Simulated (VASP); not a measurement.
# Ba2ZnP2 in VASP: a series of runs

Runs on Ba2ZnP2. Level: PBE. Tasks: single point, relaxation of cell and atoms.

Everything below comes from runs of VASP 6.6.1. Logs are shortened: lines on timing, memory, paths and dates and some standing lists are left out, and cuts for length are marked.

### 1 The cell of the first run

The structure is tetragonal, space group P4_2/mcm (No. 132). Conventional cell: a = 6.712 Å, b = 6.712 Å, c = 6.464 Å, α = 90.00°, β = 90.00°, γ = 90.00°. Ba (site symmetry m2m) has 2 Zn at 3.13 Å and 6 P at 3.31 to 3.48 Å within 4.1 Å. Zn (site symmetry -42m) has 4 P at 2.53 Å and 4 Ba at 3.13 Å and 2 Zn at 3.23 Å within 3.3 Å. Within 3.3 Å of P (site symmetry m2m) lie 2 Zn at 2.53 Å.

### 2 Single point, PBE

Contents of INCAR:

```
SYSTEM = Ba2ZnP2
PREC = Accurate ; ENCUT = 520
EDIFF = 1E-6 ; ISMEAR = 0
SIGMA = 0.1 ; LREAL = .FALSE.
LASPH = .TRUE. ; NELM = 60
ALGO = Normal ; ISIF = 2
LWAVE = .FALSE. ; LCHARG = .FALSE.
GGA = PE ; NBANDS = 53
```

Contents of KPOINTS:

```
Automatic mesh
0
G
  2 2 2
  0 0 0
```

Contents of POSCAR:

```
Ba2ZnP2
1.0
    0.0000000000      0.0000000000      6.4644070040
    6.7120092892      0.0000000000      0.0000000000
    0.0000000000      6.7120092892      0.0000000000
Ba Zn P
4 2 4
Direct
    0.5000000000      0.7819071368      0.7819071368
    0.5000000000      0.2180928632      0.2180928632
    0.0000000000      0.7819071368      0.2180928632
    0.0000000000      0.2180928632      0.7819071368
    0.7500000000      0.5000000000      0.5000000000
    0.2500000000      0.5000000000      0.5000000000
    0.0000000000      0.2948136238      0.2948136238
    0.0000000000      0.7051863762      0.7051863762
    0.5000000000      0.2948136238      0.7051863762
    0.5000000000      0.7051863762      0.2948136238
```

Potentials or basis: VASP PAW PBE potentials, release 64 (Ba_sv, Zn, P).

Launch:

```console
cat potpaw_PBE.64/Ba_sv/POTCAR potpaw_PBE.64/Zn/POTCAR potpaw_PBE.64/P/POTCAR > POTCAR
mpirun -np 1 vasp_std > vasp.out
```

OUTCAR:

```text
SYSTEM = Ba2ZnP2
   PREC = Accurate
   ENCUT = 520
   EDIFF = 1E-6
   ISMEAR = 0
   LREAL = .FALSE.
   LASPH = .TRUE.
   NELM = 60
   ISIF = 2
   GGA = PE

 ion  position               nearest neighbor table
   1  0.500  0.782  0.782-   5 3.13   6 3.13   9 3.31  10 3.31   8 3.31   8 3.31   9 3.48  10 3.48
                             2 4.14   3 4.36   3 4.36   4 4.36   4 4.36
   2  0.500  0.218  0.218-   5 3.13   6 3.13   9 3.31  10 3.31   7 3.31   7 3.31  10 3.48   9 3.48
                             1 4.14   3 4.36   3 4.36   4 4.36   4 4.36
   3  0.000  0.782  0.218-   5 3.13   6 3.13   7 3.31   8 3.31  10 3.31  10 3.31   8 3.48   7 3.48
                             4 4.14   1 4.36   1 4.36   2 4.36   2 4.36
   4  0.000  0.218  0.782-   5 3.13   6 3.13   7 3.31   8 3.31   9 3.31   9 3.31   8 3.48   7 3.48
                             3 4.14   1 4.36   1 4.36   2 4.36   2 4.36
   5  0.750  0.500  0.500-   7 2.53   8 2.53   9 2.53  10 2.53   1 3.13   2 3.13   3 3.13   4 3.13

   6  0.250  0.500  0.500-   7 2.53   8 2.53   9 2.53  10 2.53   1 3.13   2 3.13   3 3.13   4 3.13

   7  0.000  0.295  0.295-   5 2.53   6 2.53   3 3.31   4 3.31   2 3.31   2 3.31   3 3.48   4 3.48

   8  0.000  0.705  0.705-   5 2.53   6 2.53   3 3.31   4 3.31   1 3.31   1 3.31   4 3.48   3 3.48

   9  0.500  0.295  0.705-   5 2.53   6 2.53   1 3.31   2 3.31   4 3.31   4 3.31   1 3.48   2 3.48

  10  0.500  0.705  0.295-   5 2.53   6 2.53   1 3.31   2 3.31   3 3.31   3 3.31   1 3.48   2 3.48

  LATTYP: Found a simple tetragonal cell.
 ALAT       =     6.7120092892
 C/A-ratio  =     0.9631105568

  Lattice vectors:

 A1 = (   6.7120092892,   0.0000000000,   0.0000000000)
 A2 = (   0.0000000000,   6.7120092892,   0.0000000000)
 A3 = (   0.0000000000,   0.0000000000,   6.4644070040)

Analysis of symmetry for initial positions (statically):
=====================================================================
 Subroutine PRICEL returns:
 Original cell was already a primitive cell.

 Routine SETGRP: Setting up the symmetry group for a
 simple tetragonal supercell.

 Subroutine GETGRP returns: Found 16 space group operations
 (whereof  8 operations were pure point group operations)
 out of a pool of 16 trial point group operations.

The static configuration has the point symmetry D_2h.
 The point group associated with its full space group is D_4h.

Analysis of symmetry for dynamics (positions and initial velocities):
=====================================================================
 Subroutine PRICEL returns:
 Original cell was already a primitive cell.

 Routine SETGRP: Setting up the symmetry group for a
 simple tetragonal supercell.

 Subroutine GETGRP returns: Found 16 space group operations
 (whereof  8 operations were pure point group operations)
 out of a pool of 16 trial point group operations.

The dynamic configuration has the point symmetry D_2h.
 The point group associated with its full space group is D_4h.

 Subroutine INISYM returns: Found 16 space group operations
 (whereof  8 operations are pure point group operations),
 and found     1 'primitive' translations

----------------------------------------------------------------------------------------

                                     Primitive cell

  volume of cell :     291.2284

  direct lattice vectors                    reciprocal lattice vectors
     0.000000000  0.000000000  6.464407004     0.000000000  0.000000000  0.154693230
     6.712009289  0.000000000  0.000000000     0.148986683  0.000000000  0.000000000
     0.000000000  6.712009289  0.000000000     0.000000000  0.148986683  0.000000000

  length of vectors
     6.464407004  6.712009289  6.712009289     0.154693230  0.148986683  0.148986683

  position of ions in fractional coordinates (direct lattice)
     0.500000000  0.781907137  0.781907137
     0.500000000  0.218092863  0.218092863
     0.000000000  0.781907137  0.218092863
     0.000000000  0.218092863  0.781907137
     0.750000000  0.500000000  0.500000000
     0.250000000  0.500000000  0.500000000
     0.000000000  0.294813624  0.294813624
     0.000000000  0.705186376  0.705186376
     0.500000000  0.294813624  0.705186376
     0.500000000  0.705186376  0.294813624

  ion indices of the primitive-cell ions
   primitive index   ion index
                 1           1
                 2           2
                 3           3
                 4           4
                 5           5
                 6           6
                 7           7
                 8           8
                 9           9
                10          10

----------------------------------------------------------------------------------------

 KPOINTS: Automatic mesh

Automatic generation of k-mesh.
 Grid dimensions read from file:
 generate k-points for:    2    2    2

 Generating k-lattice:

  Cartesian coordinates                     Fractional coordinates (reciprocal lattice)
     0.000000000  0.000000000  0.077346615     0.500000000  0.000000000  0.000000000
     0.074493341  0.000000000  0.000000000     0.000000000  0.500000000  0.000000000
     0.000000000  0.074493341  0.000000000     0.000000000  0.000000000  0.500000000

  Length of vectors
     0.077346615  0.074493341  0.074493341

  Shift w.r.t. Gamma in fractional coordinates (k-lattice)
     0.000000000  0.000000000  0.000000000

 Subroutine IBZKPT returns following result:
 ===========================================

 Found      6 irreducible k-points:

 Following reciprocal coordinates:
            Coordinates               Weight
  0.000000  0.000000  0.000000      1.000000
  0.500000  0.000000  0.000000      1.000000
  0.000000  0.500000  0.000000      2.000000
  0.500000  0.500000  0.000000      2.000000
  0.000000  0.500000  0.500000      1.000000
  0.500000  0.500000  0.500000      1.000000
   k-points           NKPTS =      6   k-points in BZ     NKDIM =      6   number of bands    NBANDS=     53
   number of dos      NEDOS =    301   number of ions     NIONS =     10
   total plane-waves  NPLWV = 120000
   dimension x,y,z NGX =    48 NGY =   50 NGZ =   50
   dimension x,y,z NGXF=    96 NGYF=  100 NGZF=  100
   ions per type =               4   2   4
   NGX,Y,Z   is equivalent  to a cutoff of  12.34, 12.38, 12.38 a.u.
   NGXF,Y,Z  is equivalent  to a cutoff of  24.69, 24.77, 24.77 a.u.
 SYSTEM =  Ba2ZnP2
   PREC   = accura    normal or accurate (medium, high low for compatibility)
   ISTART =      0    job   : 0-new  1-cont  2-samecut
   ICHARG =      2    charge: 1-file 2-atom 10-const
   ISPIN  =      1    spin polarized calculation?
   LNONCOLLINEAR =      F non collinear calculations
   LSORBIT =      F    spin-orbit coupling
   LASPH  =      T    aspherical Exc in radial PAW
   ENCUT  =  520.0 eV  38.22 Ry    6.18 a.u.  12.02 12.48 12.48*2*pi/ulx,y,z
   NELM   =     60;   NELMIN=  2; NELMDL= -5     # of ELM steps
   EDIFF  = 0.1E-05   stopping-criterion for ELM
   LREAL  =      F    real-space projection
   EDIFFG = 0.1E-04   stopping-criterion for IOM
   NSW    =      0    number of steps for IOM
   IBRION =     -1    ionic relax: 0-MD 1-quasi-New 2-CG
   NFREE  =      0    steps in history (QN), initial steepest desc. (CG)
   ISIF   =      2    stress and relaxation
   ISYM   =      2    0-nonsym 1-usesym 2-fastsym
   POTIM  = 0.5000    time-step for ionic-motion
   TEBEG  =    0.0;   TEEND  =   0.0 temperature during run
   PSTRESS=    0.0 pullay stress
   NELECT =      84.0000    total number of electrons
   NUPDOWN=      -1.0000    fix difference up-down
   EMIN   =  10.00;   EMAX   =-10.00  energy-range for DOS
   EFERMI =   0.00;   METHOD = LEGACY
   ISMEAR =     0;   SIGMA  =   0.10  broadening in eV -4-tet -1-fermi 0-gaus
   EFERMI_NEDOS =   21; number of points for ismear=-14 and -15
   IALGO  =     38    algorithm
   IMIX   =      4    mixing-type and parameters
     AMIX     =   0.40;   BMIX     =  1.00
     AMIX_MAG =   1.60;   BMIX_MAG =  1.00
  volume/ion in A,a.u.               =      29.12       196.53
  Fermi-wavevector in a.u.,A,eV,Ry     =   1.081658  2.044037 15.918601  1.169984
  Thomas-Fermi vector in A             =   2.217680
   LORBIT       =      0    0 simple, 1 ext, 2 COOP (PROOUT), +10 PAW based schemes
   GGA     = PE    functional components
   LHFCALC =     F    Hartree Fock is set to
   AEXX    =    0.0000 exact exchange contribution
   IVDW    =     0    specifies the selected vdW correction
   LEPSILON=     F    determine dielectric tensor
   LRPA    =     F    only Hartree local field effects (RPA)
 non-spin polarized calculation
 Gauss-broadening in eV      SIGMA  =   0.10
  energy-cutoff  :      520.00
  volume of cell :      291.23
 maximum number of plane-waves:      7873
   NGX = 25   NGY = 25   NGZ = 25

 number of electron      84.0000059 magnetization

 Free energy of the ion-electron system (eV)
  ---------------------------------------------------
  ext. energy  EPLUGINS =         0.00000000
  ---------------------------------------------------
  free energy    TOTEN  =       -39.62904033 eV

  energy without entropy =      -39.62904023  energy(sigma->0) =      -39.62904028

 E-fermi :   3.2627     XC(G=0):  -9.0005

 val. band max:        2.9061083847   @ k =   0.0000   0.5000   0.0000
 cond. band min:       3.6164842217   @ k =   0.5000   0.0000   0.0000
 fundamental gap:      0.7103758370
 Fermi energy:         3.2627183713

 k-point     1 :       0.0000    0.0000    0.0000
  band No.  band energies     occupation
      1     -24.7468      2.00000
      2     -24.6967      2.00000
      3     -24.6951      2.00000
      4     -24.6951      2.00000
      5     -10.5316      2.00000
      6     -10.2979      2.00000
[... 45 lines left out ...]
     52       6.7122      0.00000
     53       6.7174      0.00000
[... 278 lines left out ...]
     52       7.0079      0.00000
     53       7.0221      0.00000

------------------------ aborting loop because EDIFF is reached ----------------------------------------

  FORCE on cell =-STRESS in cart. coord.  units (eV):
  Direction    XX          YY          ZZ          XY          YZ          ZX
  --------------------------------------------------------------------------------------
  -------------------------------------------------------------------------------------
  Total        1.5185554      1.5185554     -0.0752195      0.0000000      0.0000000      0.0000000
  in kB        8.3542494      8.3542494     -0.4138160      0.0000000      0.0000000      0.0000000
  external PRESSURE =       5.4315609 kB  Pullay stress =       0.0000000 kB

 VOLUME and BASIS-vectors are now :
 -----------------------------------------------------------------------------
  energy-cutoff  :      520.00
  volume of cell :      291.23
      direct lattice vectors                 reciprocal lattice vectors
     0.000000000  0.000000000  6.464407004     0.000000000  0.000000000  0.154693230
     6.712009289  0.000000000  0.000000000     0.148986683  0.000000000  0.000000000
     0.000000000  6.712009289  0.000000000     0.000000000  0.148986683  0.000000000

 POSITION                                       TOTAL-FORCE (eV/Angst)
 -----------------------------------------------------------------------------------
      5.24817      5.24817      3.23220         0.182566      0.182566     -0.000000
      1.46384      1.46384      3.23220        -0.182566     -0.182566     -0.000000
      5.24817      1.46384      0.00000         0.182566     -0.182566     -0.000000
      1.46384      5.24817      0.00000        -0.182566      0.182566     -0.000000
      3.35600      3.35600      4.84831        -0.000000      0.000000      0.000000
      3.35600      3.35600      1.61610        -0.000000     -0.000000     -0.000000
      1.97879      1.97879      0.00000         0.007291      0.007291     -0.000000
      4.73322      4.73322      0.00000        -0.007291     -0.007291     -0.000000
      1.97879      4.73322      3.23220         0.007291     -0.007291     -0.000000
      4.73322      1.97879      3.23220        -0.007291      0.007291     -0.000000
 -----------------------------------------------------------------------------------
    total drift:                               -0.000000      0.000000      0.000000

  FREE ENERGIE OF THE ION-ELECTRON SYSTEM (eV)
  ---------------------------------------------------
  free  energy   TOTEN  =       -39.6290403347 eV

  energy  without entropy=      -39.6290402276  energy(sigma->0) =      -39.62904028
```

Run time: 74 s. Hardware: 1 thread of AMD EPYC 9R14 (Zen 4), shared host; peak memory 0.35 GiB.

What came out:

```yaml
Free_energy: -39.6290 eV
Pressure: 0.5 GPa
Largest_force: 0.258 eV/Å
Band_gap_on_the_k_mesh: 0.71 eV, indirect (least direct gap 0.77 eV)
```

Forces in eV/Å, atoms in the order of the input:
```
Ba   0.183  0.183  0.000
Ba  -0.183 -0.183  0.000
Ba   0.183 -0.183  0.000
Ba  -0.183  0.183  0.000
Zn   0.000  0.000  0.000
Zn   0.000  0.000  0.000
P    0.007  0.007  0.000
P   -0.007 -0.007  0.000
P    0.007 -0.007  0.000
P   -0.007  0.007  0.000
```

Stress tensor (GPa, compression positive):
```
 0.84  0.00  0.00
 0.00  0.84  0.00
 0.00  0.00 -0.04
```

Levels at points of the mesh, in eV from the valence-band top:
```
           k point  band 40  band 41  band 42  band 43  band 44  band 45
(0.00, 0.00, 0.00)    -0.04    -0.02    -0.02     0.75     0.77     0.93
(0.50, 0.00, 0.00)    -0.83    -0.40    -0.40     0.71     0.71     1.90
(0.00, 0.50, 0.00)    -0.62    -0.09     0.00     0.85     1.22     1.28
(0.50, 0.50, 0.00)    -1.20    -0.60    -0.60     1.88     1.88     2.07
(0.00, 0.50, 0.50)    -1.16    -0.71    -0.20     1.55     2.47     2.48
(0.50, 0.50, 0.50)    -1.09    -1.06    -1.06     1.67     1.67     2.44
```

Caveat: the k points lie up to 0.49 Å⁻¹ apart; spin-orbit coupling is left out, which moves the levels of the heavy elements. A k mesh can miss the band edges.

(Continued in part 2 of 3.)
